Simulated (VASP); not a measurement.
# BN (P6_3mc) in VASP: a series of runs

Runs on BN. Level: PBE. Tasks: single point.

Everything below comes from runs of VASP 6.6.1. Logs are shortened: lines on timing, memory, paths and dates and some standing lists are left out, and cuts for length are marked.

**1. The cell of the first run**

It takes space group P6_3mc (No. 186, hexagonal). Conventional cell: a = 2.554 Å, b = 2.554 Å, c = 4.224 Å, α = 90.00°, β = 90.00°, γ = 120.00°. B (site symmetry 3m) has 4 N at 1.57 to 1.58 Å within 2.1 Å. Within 2.1 Å of N (site symmetry 3m) lie 4 B at 1.57 to 1.58 Å.

**2. Single point, PBE**

Input file INCAR:

```
  PREC = Accurate
  ENCUT = 600
  EDIFF = 1E-6
  ISMEAR = 0
  SIGMA = 0.02
  LREAL = False
  LASPH = True
  NELM = 120
  ALGO = Normal
  ISIF = 2
  LWAVE = False
  LCHARG = False
  GGA = PE
  NBANDS = 16
  GGA_COMPAT = False
```

Input file KPOINTS:

```
Automatic mesh
0
Gamma
  12 12 6
```

Input file POSCAR:

```
BN
1.0
    2.5540675913      0.0000000000      0.0000000000
   -1.2770337957      2.2118874171      0.0000000000
    0.0000000000      0.0000000000      4.2238942867
B N
2 2
Direct
    0.3333333333      0.6666666667     -0.0003145802
    0.6666666667      0.3333333333      0.4996854198
    0.3333333333      0.6666666667      0.3743145802
    0.6666666667      0.3333333333      0.8743145802
```

Potentials or basis: VASP PAW PBE potentials, release 64 (B, N).

Started as:

```
$ cat potpaw_PBE.64/B/POTCAR potpaw_PBE.64/N/POTCAR > POTCAR
$ mpirun -np 1 vasp_std > vasp.out
```

OUTCAR:

```text
PREC = Accurate
   ENCUT = 600
   EDIFF = 1E-6
   ISMEAR = 0
   LREAL = False
   LASPH = True
   NELM = 120
   ISIF = 2
   GGA = PE

 ion  position               nearest neighbor table
   1  0.333  0.667  1.000-   4 1.57   4 1.57   4 1.57   3 1.58
   2  0.667  0.333  0.500-   3 1.57   3 1.57   3 1.57   4 1.58
   3  0.333  0.667  0.374-   2 1.57   2 1.57   2 1.57   1 1.58
   4  0.667  0.333  0.874-   1 1.57   1 1.57   1 1.57   2 1.58

  LATTYP: Found a hexagonal cell.
 ALAT       =     2.5540675913
 C/A-ratio  =     1.6537911139

  Lattice vectors:

 A1 = (   2.5540675913,   0.0000000000,   0.0000000000)
 A2 = (  -1.2770337957,   2.2118874171,   0.0000000000)
 A3 = (   0.0000000000,   0.0000000000,   4.2238942867)

Analysis of symmetry for initial positions (statically):
=====================================================================
 Subroutine PRICEL returns:
 Original cell was already a primitive cell.

 Routine SETGRP: Setting up the symmetry group for a
 hexagonal supercell.

 Subroutine GETGRP returns: Found 12 space group operations
 (whereof  6 operations were pure point group operations)
 out of a pool of 24 trial point group operations.

The static configuration has the point symmetry C_3v.
 The point group associated with its full space group is C_6v.

Analysis of symmetry for dynamics (positions and initial velocities):
=====================================================================
 Subroutine PRICEL returns:
 Original cell was already a primitive cell.

 Routine SETGRP: Setting up the symmetry group for a
 hexagonal supercell.

 Subroutine GETGRP returns: Found 12 space group operations
 (whereof  6 operations were pure point group operations)
 out of a pool of 24 trial point group operations.

The dynamic configuration has the point symmetry C_3v.
 The point group associated with its full space group is C_6v.

 Subroutine INISYM returns: Found 12 space group operations
 (whereof  6 operations are pure point group operations),
 and found     1 'primitive' translations

----------------------------------------------------------------------------------------

                                     Primitive cell

  volume of cell :      23.8621

  direct lattice vectors                    reciprocal lattice vectors
     2.554067591  0.000000000  0.000000000     0.391532316  0.226051288  0.000000000
    -1.277033796  2.211887417  0.000000000     0.000000000  0.452102576  0.000000000
     0.000000000  0.000000000  4.223894287     0.000000000  0.000000000  0.236748349

[... 90 lines left out ...]
   NSW    =      0    number of steps for IOM
   IBRION =     -1    ionic relax: 0-MD 1-quasi-New 2-CG
   NFREE  =      0    steps in history (QN), initial steepest desc. (CG)
   ISIF   =      2    stress and relaxation
   ISYM   =      2    0-nonsym 1-usesym 2-fastsym
   POTIM  = 0.5000    time-step for ionic-motion
   TEBEG  =    0.0;   TEEND  =   0.0 temperature during run
   PSTRESS=    0.0 pullay stress
   NELECT =      16.0000    total number of electrons
   NUPDOWN=      -1.0000    fix difference up-down
   EMIN   =  10.00;   EMAX   =-10.00  energy-range for DOS
   EFERMI =   0.00;   METHOD = LEGACY
   ISMEAR =     0;   SIGMA  =   0.02  broadening in eV -4-tet -1-fermi 0-gaus
   EFERMI_NEDOS =   21; number of points for ismear=-14 and -15
   IALGO  =     38    algorithm
   IMIX   =      4    mixing-type and parameters
     AMIX     =   0.40;   BMIX     =  1.00
     AMIX_MAG =   1.60;   BMIX_MAG =  1.00
  volume/ion in A,a.u.               =       5.97        40.26
  Fermi-wavevector in a.u.,A,eV,Ry     =   1.432887  2.707764 27.935017  2.053166
  Thomas-Fermi vector in A             =   2.552466
   LORBIT       =      0    0 simple, 1 ext, 2 COOP (PROOUT), +10 PAW based schemes
   GGA     = PE    functional components
   LHFCALC =     F    Hartree Fock is set to
   AEXX    =    0.0000 exact exchange contribution
   IVDW    =     0    specifies the selected vdW correction
   LEPSILON=     F    determine dielectric tensor
   LRPA    =     F    only Hartree local field effects (RPA)
 non-spin polarized calculation
 Gauss-broadening in eV      SIGMA  =   0.02
  energy-cutoff  :      600.00
  volume of cell :       23.86
 maximum number of plane-waves:       807
   NGX = 11   NGY = 11   NGZ = 17

 number of electron      16.0000003 magnetization

 Free energy of the ion-electron system (eV)
  ---------------------------------------------------
  ext. energy  EPLUGINS =         0.00000000
  ---------------------------------------------------
  free energy    TOTEN  =       -34.83985771 eV

  energy without entropy =      -34.83985771  energy(sigma->0) =      -34.83985771

 E-fermi :   7.5332     XC(G=0): -12.7641

 val. band max:        7.4347627356   @ k =   0.0000   0.0000   0.0000
 cond. band min:      12.6450517113   @ k =   0.3333   0.3333   0.0000
 fundamental gap:      5.2102889757
 Fermi energy:         7.5331939254

 k-point     1 :       0.0000    0.0000    0.0000
  band No.  band energies     occupation
      1     -12.8569      2.00000
      2      -8.7478      2.00000
      3      -3.3893      2.00000
      4       5.3310      2.00000
      5       5.3310      2.00000
      6       7.1736      2.00000
[... 433 lines left out ...]
      3      -1.3105      2.00000
      4       0.1291      2.00000
      5       1.5009      2.00000
      6       3.1818      2.00000
[... 8 lines left out ...]
     15      23.3380      0.00000
     16      23.5884      0.00000

 [... further k-points ...]

------------------------ aborting loop because EDIFF is reached ----------------------------------------

  FORCE on cell =-STRESS in cart. coord.  units (eV):
  Direction    XX          YY          ZZ          XY          YZ          ZX
  --------------------------------------------------------------------------------------
  -------------------------------------------------------------------------------------
  Total        0.0258067      0.0258067      0.0173975     -0.0000000      0.0000000     -0.0000000
  in kB        1.7327436      1.7327436      1.1681222     -0.0000000      0.0000000     -0.0000000
  external PRESSURE =       1.5445365 kB  Pullay stress =       0.0000000 kB

 VOLUME and BASIS-vectors are now :
 -----------------------------------------------------------------------------
  energy-cutoff  :      600.00
  volume of cell :       23.86
      direct lattice vectors                 reciprocal lattice vectors
     2.554067591  0.000000000  0.000000000     0.391532316  0.226051288  0.000000000
    -1.277033796  2.211887417  0.000000000     0.000000000  0.452102576  0.000000000
     0.000000000  0.000000000  4.223894287     0.000000000  0.000000000  0.236748349

 POSITION                                       TOTAL-FORCE (eV/Angst)
 -----------------------------------------------------------------------------------
     -0.00000      1.47459      4.22257         0.000000      0.000000      0.003147
      1.27703      0.73730      2.11062        -0.000000     -0.000000      0.003147
     -0.00000      1.47459      1.58107         0.000000     -0.000000     -0.003147
      1.27703      0.73730      3.69301        -0.000000      0.000000     -0.003147
 -----------------------------------------------------------------------------------
    total drift:                               -0.000000     -0.000000     -0.000193

  FREE ENERGIE OF THE ION-ELECTRON SYSTEM (eV)
  ---------------------------------------------------
  free  energy   TOTEN  =       -34.8398577135 eV

  energy  without entropy=      -34.8398577135  energy(sigma->0) =      -34.83985771
```

OSZICAR:

```text
N       E                     dE             d eps       ncg     rms          rms(c)
DAV:   1     0.474870321424E+02    0.47487E+02   -0.91019E+03  2432   0.109E+03
DAV:   2    -0.339768223624E+02   -0.81464E+02   -0.76148E+02  3456   0.260E+02
DAV:   3    -0.367474420146E+02   -0.27706E+01   -0.27633E+01  2920   0.441E+01
DAV:   4    -0.367547792266E+02   -0.73372E-02   -0.73367E-02  2888   0.254E+00
DAV:   5    -0.367547990707E+02   -0.19844E-04   -0.19844E-04  2816   0.123E-01    0.939E+00
DAV:   6    -0.349971248110E+02    0.17577E+01   -0.22246E+00  3128   0.143E+01    0.442E+00
DAV:   7    -0.348676813392E+02    0.12944E+00   -0.32333E-01  3128   0.466E+00    0.271E+00
DAV:   8    -0.348408323775E+02    0.26849E-01   -0.52839E-02  2816   0.187E+00    0.259E-01
DAV:   9    -0.348395667692E+02    0.12656E-02   -0.19685E-03  2808   0.581E-01    0.133E-01
DAV:  10    -0.348398509436E+02   -0.28417E-03   -0.51860E-04  2880   0.182E-01    0.260E-02
DAV:  11    -0.348398565918E+02   -0.56482E-05   -0.32858E-05  3016   0.581E-02    0.147E-02
DAV:  12    -0.348398576175E+02   -0.10257E-05   -0.58758E-06  2920   0.249E-02    0.222E-03
DAV:  13    -0.348398577135E+02   -0.96029E-07   -0.17628E-07  1240   0.426E-03
   1 F= -.34839858E+02 E0= -.34839858E+02  d E =-.789841E-15
```

stdout:

```text
POSCAR found type information on POSCAR B N
 POSCAR found :  2 types and       4 ions
 scaLAPACK will be used
 LDA part: xc-table for (Slater+PW92), standard interpolation
 POSCAR, INCAR and KPOINTS ok, starting setup
 FFT: planning ... GRIDC
 FFT: planning ... GRID_SOFT
 FFT: planning ... GRID
 WAVECAR not read
 entering main loop
```

Wall time 14 s (1 thread of Intel Xeon 8481C, shared host); peak memory 0.15 GiB.

Results:

| Item | Value |
| --- | --- |
| Free energy | -34.8399 eV |
| Pressure | 0.2 GPa |
| Largest force | 0.003 eV/Å |
| Band gap on the k mesh | 5.21 eV (least direct gap 8.24 eV) |

Forces on the atoms (eV/Å):
```
B    0.000  0.000  0.003
B    0.000  0.000  0.003
N    0.000  0.000 -0.003
N    0.000  0.000 -0.003
```

Levels at points of the mesh, in eV from the valence-band top:
```tsv
k point	band 6	band 7	band 8	band 9	band 10	band 11
(0.00, 0.00, 0.00)	-0.26	0.00	0.00	8.34	8.34	8.55
(0.50, 0.00, 0.00)	-4.94	-4.36	-2.09	6.68	7.94	10.56
(0.00, 0.00, 0.50)	-1.17	-1.17	-1.17	9.41	9.41	9.88
(0.50, 0.00, 0.50)	-3.73	-3.54	-3.54	6.56	6.56	9.98
```

A k mesh can miss the band edges.

**3. Single point, PBE**

Input file INCAR:

```
SYSTEM = BN
ALGO = Normal
EDIFF = 1E-6
ENCUT = 600
GGA = PE
GGA_COMPAT = .FALSE.
ISIF = 2
ISMEAR = 0
LASPH = .TRUE.
LCHARG = .FALSE.
LREAL = .FALSE.
LWAVE = .FALSE.
NBANDS = 16
NELM = 120
PREC = Accurate
SIGMA = 0.02
```

Input file KPOINTS:

```
k-points
0
G
  12 12 6
  0 0 0
```

POSCAR is that of step 2.

Potentials or basis: VASP PAW PBE potentials, release 64 (B, N).

Started as:

```
$ cat potpaw_PBE.64/B/POTCAR potpaw_PBE.64/N/POTCAR > POTCAR
$ mpirun -np 1 vasp_std > vasp.out
```

It took 22 s on 1 thread of Intel Xeon 8481C, shared host; peak memory 0.15 GiB.

Results (log left out):

```yaml
Free_energy: -34.8399 eV
Pressure: 0.2 GPa
Largest_force: 0.003 eV/Å
Band_gap_on_the_k_mesh: 5.21 eV (least direct gap 8.24 eV)
```

Forces on the atoms (eV/Å):
```
B    0.000  0.000  0.003
B    0.000  0.000  0.003
N    0.000  0.000 -0.003
N    0.000  0.000 -0.003
```

Levels at points of the mesh, in eV from the valence-band top:
| k point | band 4 | band 5 | band 6 | band 7 | band 8 | band 9 | band 10 | band 11 | band 12 | band 13 |
| --- | --- | --- | --- | --- | --- | --- | --- | --- | --- | --- |
| (0.00, 0.00, 0.00) | -2.10 | -2.10 | -0.26 | 0.00 | 0.00 | 8.34 | 8.34 | 8.55 | 9.41 | 10.64 |
| (0.50, 0.00, 0.00) | -7.74 | -6.85 | -4.94 | -4.36 | -2.09 | 6.68 | 7.94 | 10.56 | 11.40 | 12.81 |
| (0.00, 0.00, 0.50) | -5.67 | -1.17 | -1.17 | -1.17 | -1.17 | 9.41 | 9.41 | 9.88 | 9.88 | 9.88 |
| (0.50, 0.00, 0.50) | -9.94 | -3.73 | -3.73 | -3.54 | -3.54 | 6.56 | 6.56 | 9.98 | 9.98 | 14.19 |
